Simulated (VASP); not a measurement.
# HgH (P6_3/mmc) in VASP: notebook, part 2 of 2

VASP 6.6.1. The steps go on from the part before.

### Step 3. Relaxation of cell and atoms, PBE

This run uses another cell than the first one, of 26.05 Å³/atom.

The input, INCAR:

```
SYSTEM = HgH
ALGO = Normal ; EDIFF = 1E-6
EDIFFG = -0.025 ; ENCUT = 600
GGA = PE ; IBRION = 2
ISIF = 3 ; ISMEAR = 0
LASPH = .TRUE. ; LCHARG = .FALSE.
LREAL = .FALSE. ; LWAVE = .FALSE.
NELM = 80 ; NSW = 90
PREC = Accurate ; SIGMA = 0.02
```

The input, KPOINTS:

```
k-points
0
G
  6 6 2
  0 0 0
```

The input, POSCAR:

```
HgH
1.0
    3.7321376449      0.0000000000      0.0000000000
   -1.8660688224      3.2321260109      0.0000000000
    0.0000000000      0.0000000000     17.2740466587
Hg H
4 4
Direct
    0.0000000000      0.0000000000      0.0000000000
    0.3333333333      0.6666666667      0.2500000000
    0.0000000000      0.0000000000      0.5000000000
    0.6666666667      0.3333333333      0.7500000000
    0.0000000000      0.0000000000      0.0958995109
    0.0000000000      0.0000000000      0.9041004891
    0.0000000000      0.0000000000      0.5958995109
    0.0000000000      0.0000000000      0.4041004891
```

Potentials or basis: VASP PAW PBE potentials, release 64 (Hg, H).

On the command line:

```sh
cat potpaw_PBE.64/Hg/POTCAR potpaw_PBE.64/H/POTCAR > POTCAR
mpirun -np 1 vasp_std > vasp.out
```

OUTCAR:

```text
SYSTEM = HgH
   EDIFF = 1E-6
   EDIFFG = -0.025
   ENCUT = 600
   GGA = PE
   IBRION = 2
   ISIF = 3
   ISMEAR = 0
   LASPH = .TRUE.
   LREAL = .FALSE.
   NELM = 80
   NSW = 90
   PREC = Accurate

 ion  position               nearest neighbor table
   1  0.000  0.000  0.000-   5 1.66   6 1.66
   2  0.333  0.667  0.250-
   3  0.000  0.000  0.500-   7 1.66   8 1.66
   4  0.667  0.333  0.750-
   5  0.000  0.000  0.096-   1 1.66
   6  0.000  0.000  0.904-   1 1.66
   7  0.000  0.000  0.596-   3 1.66
   8  0.000  0.000  0.404-   3 1.66

  LATTYP: Found a hexagonal cell.
 ALAT       =     3.7321376449
 C/A-ratio  =     4.6284591573

  Lattice vectors:

 A1 = (   3.7321376449,   0.0000000000,   0.0000000000)
 A2 = (  -1.8660688224,   3.2321260109,   0.0000000000)
 A3 = (   0.0000000000,   0.0000000000,  17.2740466587)

Analysis of symmetry for initial positions (statically):
=====================================================================
 Subroutine PRICEL returns:
 Original cell was already a primitive cell.

 Routine SETGRP: Setting up the symmetry group for a
 hexagonal supercell.

 Subroutine GETGRP returns: Found 24 space group operations
 (whereof 12 operations were pure point group operations)
 out of a pool of 24 trial point group operations.

The static configuration has the point symmetry D_3d.
 The point group associated with its full space group is D_6h.

Analysis of symmetry for dynamics (positions and initial velocities):
=====================================================================
 Subroutine PRICEL returns:
 Original cell was already a primitive cell.

 Routine SETGRP: Setting up the symmetry group for a
 hexagonal supercell.

 Subroutine GETGRP returns: Found 24 space group operations
 (whereof 12 operations were pure point group operations)
 out of a pool of 24 trial point group operations.
[... 108 lines left out ...]
   NFREE  =      1    steps in history (QN), initial steepest desc. (CG)
   ISIF   =      3    stress and relaxation
   ISYM   =      2    0-nonsym 1-usesym 2-fastsym
   POTIM  = 0.5000    time-step for ionic-motion
   TEBEG  =    0.0;   TEEND  =   0.0 temperature during run
   PSTRESS=    0.0 pullay stress
   NELECT =      52.0000    total number of electrons
   NUPDOWN=      -1.0000    fix difference up-down
   EMIN   =  10.00;   EMAX   =-10.00  energy-range for DOS
   EFERMI =   0.00;   METHOD = LEGACY
   ISMEAR =     0;   SIGMA  =   0.02  broadening in eV -4-tet -1-fermi 0-gaus
   EFERMI_NEDOS =   21; number of points for ismear=-14 and -15
   IALGO  =     38    algorithm
   IMIX   =      4    mixing-type and parameters
     AMIX     =   0.40;   BMIX     =  1.00
     AMIX_MAG =   1.60;   BMIX_MAG =  1.00
  volume/ion in A,a.u.               =      26.05       175.77
  Fermi-wavevector in a.u.,A,eV,Ry     =   1.030693  1.947727 14.453847  1.062328
  Thomas-Fermi vector in A             =   2.164804
   LORBIT       =      0    0 simple, 1 ext, 2 COOP (PROOUT), +10 PAW based schemes
   GGA     = PE    functional components
   LHFCALC =     F    Hartree Fock is set to
   AEXX    =    0.0000 exact exchange contribution
   IVDW    =     0    specifies the selected vdW correction
   LEPSILON=     F    determine dielectric tensor
   LRPA    =     F    only Hartree local field effects (RPA)
 conjugate gradient relaxation of ions
 non-spin polarized calculation
 Gauss-broadening in eV      SIGMA  =   0.02
  energy-cutoff  :      600.00
  volume of cell :      208.37
 maximum number of plane-waves:      6987
 NGX is ok and might be reduce to    30

--------------------------------------- Ionic step        1  -------------------------------------------

 number of electron      51.9999990 magnetization

 Free energy of the ion-electron system (eV)
  ---------------------------------------------------
  ext. energy  EPLUGINS =         0.00000000
  ---------------------------------------------------
  free energy    TOTEN  =       -11.95654793 eV

  energy without entropy =      -11.95654793  energy(sigma->0) =      -11.95654793

------------------------ aborting loop because EDIFF is reached ----------------------------------------

  FORCE on cell =-STRESS in cart. coord.  units (eV):
  Direction    XX          YY          ZZ          XY          YZ          ZX
  --------------------------------------------------------------------------------------
  -------------------------------------------------------------------------------------
  Total        0.0012774      0.0012774      0.8408704      0.0000000     -0.0000000     -0.0000000
  in kB        0.0098219      0.0098219      6.4654631      0.0000000     -0.0000000     -0.0000000
  external PRESSURE =       2.1617023 kB  Pullay stress =       0.0000000 kB
[... 71 lines left out ...]
--------------------------------------- Ionic step        3  -------------------------------------------

 number of electron      51.9999990 magnetization

 Free energy of the ion-electron system (eV)
  ---------------------------------------------------
  ext. energy  EPLUGINS =         0.00000000
  ---------------------------------------------------
  free energy    TOTEN  =       -11.95864371 eV

  energy without entropy =      -11.95864371  energy(sigma->0) =      -11.95864371

 E-fermi :  -1.6143     XC(G=0):  -7.3828

 val. band max:       -1.7533633174   @ k =   0.3333   0.3333   0.5000
 cond. band min:      -0.8163136705   @ k =   0.5000  -0.0000   0.0000
 fundamental gap:      0.9370496469
 Fermi energy:        -1.6143431811

 k-point     1 :       0.0000    0.0000    0.0000
  band No.  band energies     occupation
      1     -10.0386      2.00000
      2     -10.0314      2.00000
      3      -8.3386      2.00000
      4      -8.3386      2.00000
      5      -8.3386      2.00000
      6      -8.3386      2.00000
[... 500 lines left out ...]
  FREE ENERGIE OF THE ION-ELECTRON SYSTEM (eV)
  ---------------------------------------------------
  free  energy   TOTEN  =       -11.9586437099 eV

  energy  without entropy=      -11.9586437099  energy(sigma->0) =      -11.95864371

 reached required accuracy - stopping structural energy minimisation
```

OSZICAR:

```text
N       E                     dE             d eps       ncg     rms          rms(c)
DAV:   1     0.379685757053E+03    0.37969E+03   -0.25273E+04   868   0.163E+03
DAV:   2     0.729877997313E+01   -0.37239E+03   -0.35479E+03   910   0.367E+02
DAV:   3    -0.135406712332E+02   -0.20839E+02   -0.20747E+02   987   0.851E+01
[... 26 lines left out ...]
DAV:   3    -0.119588136654E+02    0.47726E-03   -0.10495E-03  1023   0.198E-01    0.112E-01
DAV:   4    -0.119586665703E+02    0.14710E-03   -0.18215E-04   980   0.834E-02    0.252E-02
DAV:   5    -0.119586421892E+02    0.24381E-04   -0.81523E-05   960   0.654E-02    0.146E-02
DAV:   6    -0.119586433776E+02   -0.11883E-05   -0.87450E-06   903   0.206E-02    0.528E-03
DAV:   7    -0.119586437099E+02   -0.33238E-06   -0.48843E-07   546   0.414E-03
   3 F= -.11958644E+02 E0= -.11958644E+02  d E =-.209578E-02
```

CONTCAR:

```text
HgH
   1.00000000000000
     3.7321543114298890    0.0000000000000003   -0.0000000000000000
    -1.8660771556649440    3.2321404445382766    0.0000000000000000
     0.0000000000000000   -0.0000000000000000   17.3248256627476422
  Hg              H
     4     4
Direct
     0.0000000000000000    0.0000000000000000    0.0000000000000000
     0.3333333332999970    0.6666666667000030    0.2500000000000000
     0.0000000000000000    0.0000000000000000    0.5000000000000000
     0.6666666667000030    0.3333333332999970    0.7500000000000000
     0.0000000000000000    0.0000000000000000    0.0961025796762952
     0.0000000000000000    0.0000000000000000    0.9038974203237048
     0.0000000000000000    0.0000000000000000    0.5961025796762952
     0.0000000000000000    0.0000000000000000    0.4038974203237048

  0.00000000E+00  0.00000000E+00  0.00000000E+00
  0.00000000E+00  0.00000000E+00  0.00000000E+00
  0.00000000E+00  0.00000000E+00  0.00000000E+00
  0.00000000E+00  0.00000000E+00  0.00000000E+00
  0.00000000E+00  0.00000000E+00  0.00000000E+00
  0.00000000E+00  0.00000000E+00  0.00000000E+00
  0.00000000E+00  0.00000000E+00  0.00000000E+00
  0.00000000E+00  0.00000000E+00  0.00000000E+00
```

It took 7.6 min on 1 thread of Intel Xeon Platinum 8259CL at 2.50GHz (Skylake/Cascade Lake), shared host; peak memory 0.41 GiB.

Results:

| Property | Result |
| --- | --- |
| Free energy | -11.9586 eV |
| Relaxed volume | 26.12 Å³/atom |
| Relaxed cell | a = 3.732 Å, b = 3.732 Å, c = 17.325 Å, α = 90.00°, β = 90.00°, γ = 120.00° |
| Space group after relaxing (to 0.1 Å) | P6_3/mmc (No. 194) |
| Energy gained by relaxing | 0.3 meV/atom |
| Ionic steps | 3 |
| Pressure after relaxing | 0.0 GPa |
| Band gap on the k mesh | 0.94 eV (least direct gap 1.29 eV) |

Step by step:
| step | energy change (eV) | largest force (eV/Å) | pressure (GPa) | volume (Å³) |
| --- | --- | --- | --- | --- |
| 1 | 0.0000 | 0.1250 | 0.22 | 208.37 |
| 2 | -0.0010 | 0.0855 | -0.16 | 209.43 |
| 3 | -0.0021 | 0.0011 | 0.00 | 208.99 |

Final structure:
```
Hg H
1.0
     3.73215    0.00000    0.00000
    -1.86608    3.23214    0.00000
     0.00000    0.00000   17.32483
Hg H
4 4
Cartesian
  0.0000 0.0000 0.0000
  0.0000 2.1548 4.3312
  0.0000 0.0000 8.6624
  1.8661 1.0774 12.9936
  0.0000 0.0000 1.6650
  0.0000 0.0000 15.6599
  0.0000 0.0000 10.3274
  0.0000 0.0000 6.9975
```

Caveat: spin-orbit coupling is left out, which moves the levels of the heavy elements.
